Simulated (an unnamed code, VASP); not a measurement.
## InW4 in VASP and in the unnamed code

```xyz
5
Lattice="4.7997 0.0000 0.0000 0.0000 4.7997 0.0000 0.0000 0.0000 4.7997" Properties=species:S:1:pos:R:3 pbc="T T T"
In    2.3998    2.3998    2.3998
W     2.3998    0.0000    0.0000
W     0.0000    2.3998    0.0000
W     0.0000    0.0000    2.3998
W     0.0000    0.0000    0.0000
```

Alike in both runs: functional PBE; k mesh 8 × 8 × 8; occupations gaussian, width 0.1 eV; no spin polarisation.

The unnamed code relaxed the structure, and its values are those at the end. VASP's run is a single point on that final structure, the one shown.

|  | VASP | unnamed code |
| --- | --- | --- |
| version | VASP 6.6.1 | unnamed code |
| potentials or method | VASP PAW PBE potentials, release 64 (In_d, W_sv) | scalar-relativistic, plane waves, PAW |
| plane-wave cutoff (eV) | 500 | 420 |
| valence electrons in the cell | 69 | 69 |

```csv
,VASP,unnamed code,unnamed code less VASP
gap on the k mesh at the Fermi level (eV),none,none,-
pressure (GPa),0.8,0.0,-0.77
```

A gap of «none» marks a metal or a gap that the smearing closes.

Neither program's run includes spin-orbit coupling.

How long it took:

- unnamed code: 40 s of wall time on 1 thread of an Intel Xeon at 2.7 GHz, started by `dft run input.yaml --threads 1 --pin off --max-ram 2560MiB --backend cpu --events-out ev --progress --plain --runs-dir out`.

Each run was timed once on a shared host, so it is rough. The unnamed code's time covers its whole relaxation, of 4 steps. The unnamed code was a development build. These times show the scale of the cost.
